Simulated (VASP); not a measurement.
# Br (P6_3/mmc) in VASP: further runs

Runs on Br. Level: PBE. Tasks: single point, relaxation of cell and atoms.

Program: VASP 6.6.1. These are calculated values, not measurements. Logs are shortened: lines on timing, memory, paths and dates and some standing lists are left out, and cuts for length are marked.

### 1 The cell of the first run

Symmetry: P6_3/mmc, No. 194, hexagonal system. The conventional cell has a = 3.945 Å, b = 3.945 Å, c = 4.275 Å, α = 90.00°, β = 90.00°, γ = 120.00°. Within 4.1 Å of Br (site symmetry -6m2) lie 12 Br at 3.12 to 3.95 Å.

### 2 Single point, PBE

INCAR

```
SYSTEM = Br
PREC     = Accurate       ! precision mode
ENCUT    = 520            ! plane-wave cutoff, eV
EDIFF    = 1E-6           ! SCF threshold, eV
ISMEAR   = 1              ! smearing method
SIGMA    = 0.02           ! smearing width, eV
LREAL    = .False.        ! projectors in reciprocal space
LASPH    = .True.         ! aspherical terms in the spheres
NELM     = 60             ! most SCF steps
ALGO     = Normal         ! electronic algorithm
ISIF     = 2              ! what is computed and relaxed
LWAVE    = .False.        ! write WAVECAR
LCHARG   = .False.        ! write CHGCAR
GGA      = PE             ! functional
NBANDS   = 14             ! bands
```

KPOINTS

```
regular mesh
0
Gamma
  13 13 10
  0 0 0
```

POSCAR

```
Br
1.0
    3.9450255264      0.0000000000      0.0000000000
   -1.9725127632      3.4164923245      0.0000000000
    0.0000000000      0.0000000000      4.2747831136
Br
2
Direct
    0.3333333333      0.6666666667      0.2500000000
    0.6666666667      0.3333333333      0.7500000000
```

Potentials or basis: VASP PAW PBE potentials, release 64 (Br).

Run with:

```bash
$ cat potpaw_PBE.64/Br/POTCAR > POTCAR
$ mpirun -np 1 vasp_std > vasp.out
```

OUTCAR:

```text
SYSTEM = Br
   PREC = Accurate
   ENCUT = 520
   EDIFF = 1E-6
   ISMEAR = 1
   LREAL = .False.
   LASPH = .True.
   NELM = 60
   ISIF = 2
   GGA = PE

 ion  position               nearest neighbor table
   1  0.333  0.667  0.250-
   2  0.667  0.333  0.750-

  LATTYP: Found a hexagonal cell.
 ALAT       =     3.9450255264
 C/A-ratio  =     1.0835882011

  Lattice vectors:

 A1 = (   3.9450255264,   0.0000000000,   0.0000000000)
 A2 = (  -1.9725127632,   3.4164923245,   0.0000000000)
 A3 = (   0.0000000000,   0.0000000000,   4.2747831136)

Analysis of symmetry for initial positions (statically):
=====================================================================
 Subroutine PRICEL returns:
 Original cell was already a primitive cell.

 Routine SETGRP: Setting up the symmetry group for a
 hexagonal supercell.

 Subroutine GETGRP returns: Found 24 space group operations
 (whereof 12 operations were pure point group operations)
 out of a pool of 24 trial point group operations.

The static configuration has the point symmetry D_3d.
 The point group associated with its full space group is D_6h.

Analysis of symmetry for dynamics (positions and initial velocities):
=====================================================================
 Subroutine PRICEL returns:
 Original cell was already a primitive cell.

 Routine SETGRP: Setting up the symmetry group for a
 hexagonal supercell.

 Subroutine GETGRP returns: Found 24 space group operations
 (whereof 12 operations were pure point group operations)
 out of a pool of 24 trial point group operations.

The dynamic configuration has the point symmetry D_3d.
 The point group associated with its full space group is D_6h.

 Subroutine INISYM returns: Found 24 space group operations
 (whereof 12 operations are pure point group operations),
 and found     1 'primitive' translations

----------------------------------------------------------------------------------------

                                     Primitive cell

  volume of cell :      57.6162

  direct lattice vectors                    reciprocal lattice vectors
     3.945025526  0.000000000  0.000000000     0.253483784  0.146348931  0.000000000
    -1.972512763  3.416492325  0.000000000     0.000000000  0.292697862  0.000000000
     0.000000000  0.000000000  4.274783114     0.000000000  0.000000000  0.233929997

  length of vectors
     3.945025526  3.945025526  4.274783114     0.292697862  0.292697862  0.233929997

  position of ions in fractional coordinates (direct lattice)
     0.333333333  0.666666667  0.250000000
     0.666666667  0.333333333  0.750000000

  ion indices of the primitive-cell ions
   primitive index   ion index
                 1           1
                 2           2

----------------------------------------------------------------------------------------

 KPOINTS: regular mesh

Automatic generation of k-mesh.
 Grid dimensions read from file:
 generate k-points for:   13   13   10

 Generating k-lattice:

  Cartesian coordinates                     Fractional coordinates (reciprocal lattice)
     0.019498753  0.011257610  0.000000000     0.076923077  0.000000000  0.000000000
     0.000000000  0.022515220  0.000000000     0.000000000  0.076923077  0.000000000
     0.000000000  0.000000000  0.023393000     0.000000000  0.000000000  0.100000000

  Length of vectors
     0.022515220  0.022515220  0.023393000

  Shift w.r.t. Gamma in fractional coordinates (k-lattice)
     0.000000000  0.000000000  0.000000000

 Subroutine IBZKPT returns following result:
 ===========================================

 Found    126 irreducible k-points:

 Following reciprocal coordinates:
            Coordinates               Weight
  0.000000  0.000000  0.000000      1.000000
  0.076923  0.000000  0.000000      6.000000
  0.153846  0.000000  0.000000      6.000000
  0.230769  0.000000  0.000000      6.000000
  0.307692  0.000000  0.000000      6.000000
  0.384615  0.000000  0.000000      6.000000
[... 16 lines left out ...]
  0.076923  0.000000  0.100000     12.000000
  0.153846  0.000000  0.100000     12.000000
 [... further k-points ...]
   k-points           NKPTS =    126   k-points in BZ     NKDIM =    126   number of bands    NBANDS=     14
   number of dos      NEDOS =    301   number of ions     NIONS =      2
   total plane-waves  NPLWV =  28800
   dimension x,y,z NGX =    30 NGY =   30 NGZ =   32
   dimension x,y,z NGXF=    60 NGYF=   60 NGZF=   64
   ions per type =               2
   NGX,Y,Z   is equivalent  to a cutoff of  12.64, 12.64, 12.44 a.u.
   NGXF,Y,Z  is equivalent  to a cutoff of  25.28, 25.28, 24.89 a.u.
 SYSTEM =  Br
   PREC   = accura    normal or accurate (medium, high low for compatibility)
   ISTART =      0    job   : 0-new  1-cont  2-samecut
   ICHARG =      2    charge: 1-file 2-atom 10-const
   ISPIN  =      1    spin polarized calculation?
   LNONCOLLINEAR =      F non collinear calculations
   LSORBIT =      F    spin-orbit coupling
   LASPH  =      T    aspherical Exc in radial PAW
   ENCUT  =  520.0 eV  38.22 Ry    6.18 a.u.   7.34  7.34  7.95*2*pi/ulx,y,z
   NELM   =     60;   NELMIN=  2; NELMDL= -5     # of ELM steps
   EDIFF  = 0.1E-05   stopping-criterion for ELM
   LREAL  =      F    real-space projection
   EDIFFG = 0.1E-04   stopping-criterion for IOM
   NSW    =      0    number of steps for IOM
   IBRION =     -1    ionic relax: 0-MD 1-quasi-New 2-CG
   NFREE  =      0    steps in history (QN), initial steepest desc. (CG)
   ISIF   =      2    stress and relaxation
   ISYM   =      2    0-nonsym 1-usesym 2-fastsym
   POTIM  = 0.5000    time-step for ionic-motion
   TEBEG  =    0.0;   TEEND  =   0.0 temperature during run
   PSTRESS=    0.0 pullay stress
   NELECT =      14.0000    total number of electrons
   NUPDOWN=      -1.0000    fix difference up-down
   EMIN   =  10.00;   EMAX   =-10.00  energy-range for DOS
   EFERMI =   0.00;   METHOD = LEGACY
   ISMEAR =     1;   SIGMA  =   0.02  broadening in eV -4-tet -1-fermi 0-gaus
   EFERMI_NEDOS =   21; number of points for ismear=-14 and -15
   IALGO  =     38    algorithm
   IMIX   =      4    mixing-type and parameters
     AMIX     =   0.40;   BMIX     =  1.00
     AMIX_MAG =   1.60;   BMIX_MAG =  1.00
  volume/ion in A,a.u.               =      28.81       194.41
  Fermi-wavevector in a.u.,A,eV,Ry     =   1.021573  1.930493 14.199194  1.043611
  Thomas-Fermi vector in A             =   2.155205
   LORBIT       =      0    0 simple, 1 ext, 2 COOP (PROOUT), +10 PAW based schemes
   GGA     = PE    functional components
   LHFCALC =     F    Hartree Fock is set to
   AEXX    =    0.0000 exact exchange contribution
   IVDW    =     0    specifies the selected vdW correction
   LEPSILON=     F    determine dielectric tensor
   LRPA    =     F    only Hartree local field effects (RPA)
 non-spin polarized calculation
 Methfessel and Paxton  Order N= 1 SIGMA  =   0.02
  energy-cutoff  :      520.00
  volume of cell :       57.62
 maximum number of plane-waves:      1588
 NGX is ok and might be reduce to    30

 number of electron      14.0000000 magnetization

 Free energy of the ion-electron system (eV)
  ---------------------------------------------------
  ext. energy  EPLUGINS =         0.00000000
  ---------------------------------------------------
  free energy    TOTEN  =        -2.26586054 eV

  energy without entropy =       -2.26600577  energy(sigma->0) =       -2.26590895

 E-fermi :   1.1445     XC(G=0):  -8.7742

 val. band max:        1.1439208382   @ k =   0.3077   0.0000   0.1000
 cond. band min:       1.1498130909   @ k =   0.3846   0.2308   0.0000
 fundamental gap:      0.0058922527
 Fermi energy:         1.1445458839

 k-point     1 :       0.0000    0.0000    0.0000
  band No.  band energies     occupation
      1     -14.3382      2.00000
      2     -11.9572      2.00000
      3      -2.7379      2.00000
      4      -0.9251      2.00000
      5      -0.9251      2.00000
      6       0.9412      2.00000
      7       0.9412      2.00000
      8       2.0210      0.00000
      9       7.4357      0.00000
     10       7.8391      0.00000
     11      11.6265      0.00000
     12      11.6265      0.00000
     13      13.2089      0.00000
     14      13.2089      0.00000

 k-point     2 :       0.0769    0.0000    0.0000
  band No.  band energies     occupation
      1     -14.3042      2.00000
      2     -11.9804      2.00000
      3      -2.6901      2.00000
      4      -1.0186      2.00000
      5      -0.9947      2.00000
      6       0.8282      2.00000
      7       0.9922      2.00000
      8       1.9329      0.00000
      9       7.5889      0.00000
     10       8.0877      0.00000
     11      11.2050      0.00000
     12      11.7241      0.00000
     13      13.0502      0.00000
     14      13.1581      0.00000

 k-point     3 :       0.1538    0.0000    0.0000
  band No.  band energies     occupation
      1     -14.2046      2.00000
      2     -12.0501      2.00000
      3      -2.5488      2.00000
      4      -1.2692      2.00000
      5      -1.1672      2.00000
      6       0.5554      2.00000
      7       1.1112      2.03999
      8       1.6827      0.00000
      9       7.9679      0.00000
     10       8.7155      0.00000
     11      10.5680      0.00000
     12      12.0300      0.00000
     13      12.6928      0.00000
     14      12.8810      0.00000
[... 324 lines left out ...]
 k-point    23 :       0.0769    0.0000    0.1000
  band No.  band energies     occupation
      1     -14.2581      2.00000
      2     -12.0528      2.00000
      3      -2.6273      2.00000
      4      -0.9537      2.00000
      5      -0.9496      2.00000
      6       0.7361      2.00000
      7       0.9434      2.00000
      8       1.7883      0.00000
      9       7.7685      0.00000
     10       8.2484      0.00000
     11      11.0203      0.00000
     12      11.3090      0.00000
     13      13.3527      0.00000
     14      13.6791      0.00000

 k-point    24 :       0.1538    0.0000    0.1000
  band No.  band energies     occupation
      1     -14.1604      2.00000
      2     -12.1138      2.00000
      3      -2.5575      2.00000
      4      -1.1389      2.00000
      5      -1.1188      2.00000
      6       0.3769      2.00000
      7       1.0489      2.00000
      8       1.6741      0.00000
      9       8.1341      0.00000
     10       8.7642      0.00000
     11      10.6511      0.00000
     12      11.5106      0.00000
     13      12.6846      0.00000
     14      13.4531      0.00000

 [... further k-points ...]
[... 5 lines left out ...]
  --------------------------------------------------------------------------------------
  -------------------------------------------------------------------------------------
  Total       -0.0133236     -0.0133236     -0.0086788      0.0000000     -0.0000000      0.0000000
  in kB       -0.3704991     -0.3704991     -0.2413384      0.0000000     -0.0000000      0.0000000
  external PRESSURE =      -0.3274455 kB  Pullay stress =       0.0000000 kB

 VOLUME and BASIS-vectors are now :
 -----------------------------------------------------------------------------
  energy-cutoff  :      520.00
  volume of cell :       57.62
      direct lattice vectors                 reciprocal lattice vectors
     3.945025526  0.000000000  0.000000000     0.253483784  0.146348931  0.000000000
    -1.972512763  3.416492325  0.000000000     0.000000000  0.292697862  0.000000000
     0.000000000  0.000000000  4.274783114     0.000000000  0.000000000  0.233929997

 POSITION                                       TOTAL-FORCE (eV/Angst)
 -----------------------------------------------------------------------------------
     -0.00000      2.27766      1.06870         0.000000     -0.000000      0.000000
      1.97251      1.13883      3.20609        -0.000000      0.000000      0.000000
 -----------------------------------------------------------------------------------
    total drift:                                0.000000     -0.000000      0.000000

  FREE ENERGIE OF THE ION-ELECTRON SYSTEM (eV)
  ---------------------------------------------------
  free  energy   TOTEN  =        -2.2658605436 eV

  energy  without entropy=       -2.2660057661  energy(sigma->0) =       -2.26590895
```

Wall time 24 s (1 thread of AMD EPYC 9R45 (Zen 5), shared host); peak memory 0.19 GiB.

What came out:

| Quantity | Value |
| --- | --- |
| Free energy | -2.2659 eV |
| Pressure | 0.0 GPa |
| Band gap on the k mesh | zero (bands 7 and 8 overlap by 1.93 eV) |

Levels at points of the mesh, in eV from the Fermi level:
```csv
k point,band 5,band 6,band 7,band 8,band 9,band 10
"(0.00, 0.00, 0.00)",-2.07,-0.20,-0.20,0.88,6.29,6.69
"(0.00, 0.00, 0.50)",-1.14,-1.14,-1.14,-1.14,8.88,8.88
```

[end of part 1 of 2]
